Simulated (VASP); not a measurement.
# AcSe (Fm-3m) in VASP: notebook

AcSe is run at these levels: PBEsol; tasks: single point.

Everything below comes from runs of VASP 6.6.1. Logs are shortened: lines on timing, memory, paths and dates and some standing lists are left out, and cuts for length are marked.

## 1. The cell of the first run

The structure is cubic, space group Fm-3m (No. 225). Conventional cell: a = 6.232 Å, b = 6.232 Å, c = 6.232 Å, α = 90.00°, β = 90.00°, γ = 90.00°. Ac (site symmetry m-3m) has 6 Se at 3.12 Å within 4.1 Å. Se (site symmetry m-3m) has 6 Ac at 3.12 Å within 4.1 Å.

## 2. Single point, PBEsol

Input file INCAR:

```
SYSTEM = AcSe
PREC = Accurate
ENCUT = 500
EDIFF = 1E-6
ISMEAR = 0
SIGMA = 0.05
LREAL = .FALSE.
LASPH = .TRUE.
NELM = 200
ALGO = Normal
ISIF = 2
LWAVE = .FALSE.
LCHARG = .FALSE.
GGA = PS
NBANDS = 16
GGA_COMPAT = .FALSE.
LMAXMIX = 6
```

Input file KPOINTS:

```
regular mesh
0
G
  8 8 8
  0 0 0
```

Input file POSCAR:

```
AcSe
1.0
    0.0000000000      3.1157651789      3.1157651789
    3.1157651789      0.0000000000      3.1157651789
    3.1157651789      3.1157651789      0.0000000000
Ac Se
1 1
Direct
    0.5000000000      0.5000000000      0.5000000000
    0.0000000000      0.0000000000      0.0000000000
```

Potentials or basis: VASP PAW PBE potentials, release 64 (Ac, Se).

Run with:

```console
cat potpaw_PBE.64/Ac/POTCAR potpaw_PBE.64/Se/POTCAR > POTCAR
mpirun -np 1 vasp_std > vasp.out
```

OUTCAR:

```text
SYSTEM = AcSe
   PREC = Accurate
   ENCUT = 500
   EDIFF = 1E-6
   ISMEAR = 0
   LREAL = .FALSE.
   LASPH = .TRUE.
   NELM = 200
   ISIF = 2
   GGA = PS

 ion  position               nearest neighbor table
   1  0.500  0.500  0.500-   2 3.12   2 3.12   2 3.12   2 3.12   2 3.12   2 3.12
   2  0.000  0.000  0.000-   1 3.12   1 3.12   1 3.12   1 3.12   1 3.12   1 3.12

  LATTYP: Found a face centered cubic cell.
 ALAT       =     6.2315303578

  Lattice vectors:

 A1 = (   0.0000000000,   3.1157651789,   3.1157651789)
 A2 = (   3.1157651789,   0.0000000000,   3.1157651789)
 A3 = (   3.1157651789,   3.1157651789,   0.0000000000)

Analysis of symmetry for initial positions (statically):
=====================================================================
 Subroutine PRICEL returns:
 Original cell was already a primitive cell.

 Routine SETGRP: Setting up the symmetry group for a
 face centered cubic supercell.

 Subroutine GETGRP returns: Found 48 space group operations
 (whereof 48 operations were pure point group operations)
 out of a pool of 48 trial point group operations.

The static configuration has the point symmetry O_h .

Analysis of symmetry for dynamics (positions and initial velocities):
=====================================================================
 Subroutine PRICEL returns:
 Original cell was already a primitive cell.

 Routine SETGRP: Setting up the symmetry group for a
 face centered cubic supercell.

 Subroutine GETGRP returns: Found 48 space group operations
 (whereof 48 operations were pure point group operations)
 out of a pool of 48 trial point group operations.

The dynamic configuration has the point symmetry O_h .

 Subroutine INISYM returns: Found 48 space group operations
 (whereof 48 operations are pure point group operations),
 and found     1 'primitive' translations

----------------------------------------------------------------------------------------

                                     Primitive cell

  volume of cell :      60.4957

  direct lattice vectors                    reciprocal lattice vectors
     0.000000000  3.115765179  3.115765179    -0.160474224  0.160474224  0.160474224
     3.115765179  0.000000000  3.115765179     0.160474224 -0.160474224  0.160474224
     3.115765179  3.115765179  0.000000000     0.160474224  0.160474224 -0.160474224

  length of vectors
     4.406357373  4.406357373  4.406357373     0.277949510  0.277949510  0.277949510

  position of ions in fractional coordinates (direct lattice)
     0.500000000  0.500000000  0.500000000
     0.000000000  0.000000000  0.000000000

  ion indices of the primitive-cell ions
   primitive index   ion index
                 1           1
                 2           2

----------------------------------------------------------------------------------------

 KPOINTS: regular mesh

Automatic generation of k-mesh.
 Grid dimensions read from file:
 generate k-points for:    8    8    8

 Generating k-lattice:

  Cartesian coordinates                     Fractional coordinates (reciprocal lattice)
    -0.020059278  0.020059278  0.020059278     0.125000000  0.000000000  0.000000000
     0.020059278 -0.020059278  0.020059278     0.000000000  0.125000000  0.000000000
     0.020059278  0.020059278 -0.020059278     0.000000000  0.000000000  0.125000000

  Length of vectors
     0.034743689  0.034743689  0.034743689

  Shift w.r.t. Gamma in fractional coordinates (k-lattice)
     0.000000000  0.000000000  0.000000000

 Subroutine IBZKPT returns following result:
 ===========================================

 Found     29 irreducible k-points:

 Following reciprocal coordinates:
            Coordinates               Weight
  0.000000  0.000000  0.000000      1.000000
  0.125000  0.000000  0.000000      8.000000
  0.250000  0.000000  0.000000      8.000000
  0.375000  0.000000  0.000000      8.000000
  0.500000  0.000000  0.000000      4.000000
  0.125000  0.125000  0.000000      6.000000
[... 16 lines left out ...]
  0.500000  0.250000  0.125000     48.000000
 -0.375000  0.250000  0.125000     24.000000
 [... further k-points ...]
   k-points           NKPTS =     29   k-points in BZ     NKDIM =     29   number of bands    NBANDS=     16
   number of dos      NEDOS =    301   number of ions     NIONS =      2
   total plane-waves  NPLWV =  32768
   dimension x,y,z NGX =    32 NGY =   32 NGZ =   32
   dimension x,y,z NGXF=    64 NGYF=   64 NGZF=   64
   ions per type =               1   1
   NGX,Y,Z   is equivalent  to a cutoff of  12.07, 12.07, 12.07 a.u.
   NGXF,Y,Z  is equivalent  to a cutoff of  24.15, 24.15, 24.15 a.u.
 SYSTEM =  AcSe
   PREC   = accura    normal or accurate (medium, high low for compatibility)
   ISTART =      0    job   : 0-new  1-cont  2-samecut
   ICHARG =      2    charge: 1-file 2-atom 10-const
   ISPIN  =      1    spin polarized calculation?
   LNONCOLLINEAR =      F non collinear calculations
   LSORBIT =      F    spin-orbit coupling
   LASPH  =      T    aspherical Exc in radial PAW
   ENCUT  =  500.0 eV  36.75 Ry    6.06 a.u.   8.03  8.03  8.03*2*pi/ulx,y,z
   NELM   =    200;   NELMIN=  2; NELMDL= -5     # of ELM steps
   EDIFF  = 0.1E-05   stopping-criterion for ELM
   LREAL  =      F    real-space projection
   EDIFFG = 0.1E-04   stopping-criterion for IOM
   NSW    =      0    number of steps for IOM
   IBRION =     -1    ionic relax: 0-MD 1-quasi-New 2-CG
   NFREE  =      0    steps in history (QN), initial steepest desc. (CG)
   ISIF   =      2    stress and relaxation
   ISYM   =      2    0-nonsym 1-usesym 2-fastsym
   POTIM  = 0.5000    time-step for ionic-motion
   TEBEG  =    0.0;   TEEND  =   0.0 temperature during run
   PSTRESS=    0.0 pullay stress
   NELECT =      17.0000    total number of electrons
   NUPDOWN=      -1.0000    fix difference up-down
   EMIN   =  10.00;   EMAX   =-10.00  energy-range for DOS
   EFERMI =   0.00;   METHOD = LEGACY
   ISMEAR =     0;   SIGMA  =   0.05  broadening in eV -4-tet -1-fermi 0-gaus
   EFERMI_NEDOS =   21; number of points for ismear=-14 and -15
   IALGO  =     38    algorithm
   IMIX   =      4    mixing-type and parameters
     AMIX     =   0.40;   BMIX     =  1.00
     AMIX_MAG =   1.60;   BMIX_MAG =  1.00
  volume/ion in A,a.u.               =      30.25       204.12
  Fermi-wavevector in a.u.,A,eV,Ry     =   1.072300  2.026354 15.644358  1.149828
  Thomas-Fermi vector in A             =   2.208066
   LORBIT       =      0    0 simple, 1 ext, 2 COOP (PROOUT), +10 PAW based schemes
   GGA     = PS    functional components
   LHFCALC =     F    Hartree Fock is set to
   AEXX    =    0.0000 exact exchange contribution
   IVDW    =     0    specifies the selected vdW correction
   LEPSILON=     F    determine dielectric tensor
   LRPA    =     F    only Hartree local field effects (RPA)
 non-spin polarized calculation
 Gauss-broadening in eV      SIGMA  =   0.05
  energy-cutoff  :      500.00
  volume of cell :       60.50
 maximum number of plane-waves:      1572
   NGX = 17   NGY = 17   NGZ = 17

 number of electron      16.9999997 magnetization

 Free energy of the ion-electron system (eV)
  ---------------------------------------------------
  ext. energy  EPLUGINS =         0.00000000
  ---------------------------------------------------
  free energy    TOTEN  =       -12.16263064 eV

  energy without entropy =      -12.16073347  energy(sigma->0) =      -12.16168205

 E-fermi :   7.1096     XC(G=0): -10.0577

 val. band max:        7.0953620031   @ k =   0.3750   0.1250   0.0000
 cond. band min:       7.1617890824   @ k =  -0.1250   0.1250   0.0000
 fundamental gap:      0.0664270793
 Fermi energy:         7.1096075225

 k-point     1 :       0.0000    0.0000    0.0000
  band No.  band energies     occupation
      1     -28.7007      2.00000
      2      -8.3266      2.00000
      3      -8.3266      2.00000
      4      -8.3266      2.00000
      5      -7.2003      2.00000
      6       3.8955      2.00000
[... 8 lines left out ...]
     15       9.7097      0.00000
     16      12.5014      0.00000

 k-point     2 :       0.1250    0.0000    0.0000
  band No.  band energies     occupation
      1     -28.6961      2.00000
      2      -8.6973      2.00000
      3      -8.3334      2.00000
      4      -8.3334      2.00000
      5      -6.7856      2.00000
      6       3.2579      2.00000
[... 8 lines left out ...]
     15      10.2506      0.00000
     16      12.4412      0.00000

 k-point     3 :       0.2500    0.0000    0.0000
  band No.  band energies     occupation
      1     -28.6850      2.00000
      2      -9.2302      2.00000
      3      -8.3494      2.00000
      4      -8.3494      2.00000
      5      -6.1403      2.00000
      6       2.2342      2.00000
[... 8 lines left out ...]
     15      11.2549      0.00000
     16      12.1553      0.00000

 k-point     4 :       0.3750    0.0000    0.0000
  band No.  band energies     occupation
      1     -28.6738      2.00000
      2      -9.6026      2.00000
      3      -8.3652      2.00000
      4      -8.3652      2.00000
      5      -5.6437      2.00000
      6       1.4703      2.00000
[... 8 lines left out ...]
     15      11.5613      0.00000
     16      11.5613      0.00000

 k-point     5 :       0.5000    0.0000    0.0000
  band No.  band energies     occupation
      1     -28.6692      2.00000
      2      -9.7339      2.00000
      3      -8.3717      2.00000
      4      -8.3717      2.00000
      5      -5.4565      2.00000
      6       1.1898      2.00000
[... 8 lines left out ...]
     15      11.8142      0.00000
     16      11.8142      0.00000

 k-point     6 :       0.1250    0.1250    0.0000
  band No.  band energies     occupation
      1     -28.6946      2.00000
      2      -8.7118      2.00000
      3      -8.3665      2.00000
      4      -8.3665      2.00000
      5      -6.7196      2.00000
      6       2.8456      2.00000
[... 8 lines left out ...]
     15      10.3563      0.00000
     16      12.3953      0.00000

 k-point     7 :       0.2500    0.1250    0.0000
  band No.  band energies     occupation
      1     -28.6857      2.00000
      2      -9.0813      2.00000
      3      -8.4012      2.00000
      4      -8.3812      2.00000
      5      -6.3042      2.00000
      6       2.2427      2.00000
[... 8 lines left out ...]
     15      11.1643      0.00000
     16      12.1388      0.00000

 k-point     8 :       0.3750    0.1250    0.0000
  band No.  band energies     occupation
      1     -28.6745      2.00000
      2      -9.4433      2.00000
      3      -8.4172      2.00000
      4      -8.4077      2.00000
      5      -5.8910      2.00000
      6       1.7878      2.00000
[... 8 lines left out ...]
     15      11.5061      0.00000
     16      11.8596      0.00000

 k-point     9 :       0.5000    0.1250    0.0000
  band No.  band energies     occupation
      1     -28.6677      2.00000
      2      -9.6315      2.00000
      3      -8.4500      2.00000
      4      -8.4056      2.00000
      5      -5.6505      2.00000
      6       1.4950      2.00000
[... 8 lines left out ...]
     15      11.6092      0.00000
     16      11.7997      0.00000
[... 172 lines left out ...]
 k-point    19 :       0.5000    0.3750    0.0000
  band No.  band energies     occupation
      1     -28.6607      2.00000
      2      -9.0466      2.00000
      3      -8.7045      2.00000
      4      -8.5628      2.00000
      5      -6.7068      2.00000
      6       3.2413      2.00000
[... 8 lines left out ...]
     15      11.4162      0.00000
     16      11.8142      0.00000

 k-point    20 :      -0.3750    0.3750    0.0000
  band No.  band energies     occupation
      1     -28.6600      2.00000
      2      -9.1012      2.00000
      3      -8.8850      2.00000
      4      -8.5139      2.00000
      5      -6.3595      2.00000
      6       2.6380      2.00000
[... 8 lines left out ...]
     15      11.7892      0.00000
     16      12.1996      0.00000

 k-point    21 :       0.5000    0.5000    0.0000
  band No.  band energies     occupation
      1     -28.6592      2.00000
      2      -8.9948      2.00000
      3      -8.5941      2.00000
      4      -8.5941      2.00000
      5      -7.0034      2.00000
      6       3.5924      2.00000
[... 8 lines left out ...]
     15      11.5955      0.00000
     16      11.5955      0.00000

 k-point    22 :       0.3750    0.2500    0.1250
  band No.  band energies     occupation
      1     -28.6768      2.00000
      2      -9.2578      2.00000
      3      -8.5129      2.00000
      4      -8.3896      2.00000
      5      -6.1100      2.00000
      6       1.9961      2.00000
[... 8 lines left out ...]
     15      11.6419      0.00000
     16      12.1049      0.00000

 k-point    23 :       0.5000    0.2500    0.1250
  band No.  band energies     occupation
      1     -28.6678      2.00000
      2      -9.4167      2.00000
      3      -8.5828      2.00000
      4      -8.4326      2.00000
      5      -5.9466      2.00000
      6       1.8948      2.00000
[... 8 lines left out ...]
     15      11.7819      0.00000
     16      12.0684      0.00000

 k-point    24 :      -0.3750    0.2500    0.1250
  band No.  band energies     occupation
      1     -28.6641      2.00000
      2      -9.4792      2.00000
      3      -8.5947      2.00000
      4      -8.4658      2.00000
      5      -5.8855      2.00000
      6       1.8459      2.00000
[... 8 lines left out ...]
     15      11.9254      0.00000
     16      11.9289      0.00000

 [... further k-points ...]
[... 5 lines left out ...]
  --------------------------------------------------------------------------------------
  -------------------------------------------------------------------------------------
  Total        0.0142665      0.0142665      0.0142665     -0.0000000     -0.0000000     -0.0000000
  in kB        0.3778354      0.3778354      0.3778354     -0.0000000     -0.0000000     -0.0000000
  external PRESSURE =       0.3778354 kB  Pullay stress =       0.0000000 kB

 VOLUME and BASIS-vectors are now :
 -----------------------------------------------------------------------------
  energy-cutoff  :      500.00
  volume of cell :       60.50
      direct lattice vectors                 reciprocal lattice vectors
     0.000000000  3.115765179  3.115765179    -0.160474224  0.160474224  0.160474224
     3.115765179  0.000000000  3.115765179     0.160474224 -0.160474224  0.160474224
     3.115765179  3.115765179  0.000000000     0.160474224  0.160474224 -0.160474224

 POSITION                                       TOTAL-FORCE (eV/Angst)
 -----------------------------------------------------------------------------------
      3.11577      3.11577      3.11577         0.000000     -0.000000      0.000000
      0.00000      0.00000      0.00000        -0.000000      0.000000     -0.000000
 -----------------------------------------------------------------------------------
    total drift:                                0.000000     -0.000000     -0.000000

  FREE ENERGIE OF THE ION-ELECTRON SYSTEM (eV)
  ---------------------------------------------------
  free  energy   TOTEN  =       -12.1626306388 eV

  energy  without entropy=      -12.1607334667  energy(sigma->0) =      -12.16168205
```

Run time: 13 s. Hardware: 1 thread of Intel Xeon 6975P-C (Granite Rapids), shared host; peak memory 0.19 GiB.

What came out:

```
Free energy            : -12.1626 eV
Pressure               : 0.0 GPa
Band gap on the k mesh : zero (an odd number of electrons rules out a gap without spin polarisation)
```

Caveat: the PAW data sets were made with another functional, which shifts forces and pressure a little; spin-orbit coupling is left out, which moves the levels of the heavy elements; an odd number of electrons without spin polarisation forces a metal; a magnetic or distorted state may lie lower.

## 3. Single point, PBEsol (30.85 Å³/atom)

This run uses another cell than the first one, of 30.85 Å³/atom.

Input file INCAR:

```
ALGO = Normal ; EDIFF = 1E-6
ENCUT = 500 ; GGA = PS
GGA_COMPAT = False ; ISIF = 2
ISMEAR = 0 ; LASPH = True
LCHARG = False ; LMAXMIX = 6
LREAL = False ; LWAVE = False
NBANDS = 16 ; NELM = 200
PREC = Accurate ; SIGMA = 0.05
```

Input file KPOINTS:

```
k-points
0
Gamma
  8 8 8
```

Input file POSCAR:

```
AcSe
1.0
    0.0000000000      3.1363999867      3.1363999867
    3.1363999867      0.0000000000      3.1363999867
    3.1363999867      3.1363999867      0.0000000000
Ac Se
1 1
Direct
    0.5000000000      0.5000000000      0.5000000000
    0.0000000000      0.0000000000      0.0000000000
```

Potentials or basis: VASP PAW PBE potentials, release 64 (Ac, Se).

Run with:

```console
cat potpaw_PBE.64/Ac/POTCAR potpaw_PBE.64/Se/POTCAR > POTCAR
mpirun -np 1 vasp_std > vasp.out
```

It took 13 s on 1 thread of Intel Xeon 6975P-C (Granite Rapids), shared host; peak memory 0.2 GiB.

It converged, with:

```
Free energy            : -12.1577 eV
Pressure               : -1.3 GPa
Band gap on the k mesh : zero (an odd number of electrons rules out a gap without spin polarisation)
```

Levels at points of the mesh, in eV from the Fermi level:
| k point | band 6 | band 7 | band 8 | band 9 | band 10 | band 11 | band 12 | band 13 |
| --- | --- | --- | --- | --- | --- | --- | --- | --- |
| (0.00, 0.00, 0.00) | -3.22 | -3.22 | -3.22 | -0.21 | 0.16 | 0.16 | 0.16 | 1.26 |
| (0.50, 0.00, 0.00) | -5.87 | -4.57 | -4.57 | 1.56 | 2.60 | 3.13 | 3.13 | 3.22 |
| (0.50, 0.50, 0.00) | -3.57 | -3.25 | -3.25 | -1.83 | 2.44 | 2.66 | 3.62 | 4.06 |

Caveat: the PAW data sets were made with another functional, which shifts forces and pressure a little; spin-orbit coupling is left out, which moves the levels of the heavy elements; an odd number of electrons without spin polarisation forces a metal; a magnetic or distorted state may lie lower.

The gap in the log of VASP goes by the Fermi energy; the results here count the filled bands.